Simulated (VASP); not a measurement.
## Sc4Co7Ge6: single point with PBE

Crystal: Sc4Co7Ge6.

```
Sc Co Ge
1.0
    -3.92241    3.92241    3.92241
     3.92241   -3.92241    3.92241
     3.92241    3.92241   -3.92241
Sc Co Ge
4 7 6
Direct
  0.00000 0.00000 0.50000
  0.00000 0.50000 0.00000
  0.50000 0.00000 0.00000
  0.50000 0.50000 0.50000
  0.75000 0.25000 0.50000
  0.75000 0.50000 0.25000
  0.50000 0.25000 0.75000
  0.25000 0.50000 0.75000
  0.25000 0.75000 0.50000
  0.50000 0.75000 0.25000
  0.00000 0.00000 0.00000
  0.68302 0.68302 0.00000
  0.31698 0.00000 0.31698
  0.00000 0.31698 0.31698
  0.31698 0.31698 0.00000
  0.68302 0.00000 0.68302
  0.00000 0.68302 0.68302
```

```yaml
Program: VASP 6.6.1
Task: single point
Functional: PBE
Potentials_or_basis: VASP PAW PBE potentials, release 64 (Sc_sv, Co, Ge_d)
Cutoff: 520 eV
k_mesh: 6 × 6 × 6
Occupations: gaussian, width 0.1 eV
Spin: no spin polarisation
```

The pressure is 0.2 GPa. The largest force is 0.007 eV/Å and the band gap on the k mesh is zero (an odd number of electrons rules out a gap without spin polarisation).

Forces on the atoms (eV/Å):
```
Sc   0.000  0.000  0.000
Sc   0.000  0.000  0.000
Sc   0.000  0.000  0.000
Sc   0.000  0.000  0.000
Co   0.000  0.000  0.000
Co   0.000  0.000  0.000
Co   0.000  0.000  0.000
Co   0.000  0.000  0.000
Co   0.000  0.000  0.000
Co   0.000  0.000  0.000
Co   0.000  0.000  0.000
Ge   0.000  0.000 -0.007
Ge   0.000  0.007  0.000
Ge   0.007  0.000  0.000
Ge   0.000  0.000  0.007
Ge   0.000 -0.007  0.000
Ge  -0.007  0.000  0.000
```

Levels at points of the mesh, in eV from the Fermi level:
```tsv
k point	band 92	band 93	band 94	band 95	band 96	band 97	band 98	band 99
(0.00, 0.00, 0.00)	-0.46	-0.35	-0.35	-0.35	-0.34	-0.30	0.99	0.99
(0.50, 0.00, 0.00)	-0.51	-0.41	-0.23	-0.11	0.14	0.30	0.48	0.94
(0.50, 0.50, 0.50)	-0.35	-0.35	-0.35	0.26	0.26	0.26	0.56	0.56
```

Wall time 30 min on 1 thread of AMD EPYC 7R13 Processor (Zen 3) (shared host), peak memory 0.51 GiB.

Caveat: the run has no spin polarisation. Spin polarisation is off, so any magnetic state and its effect on volume and gap are missing.
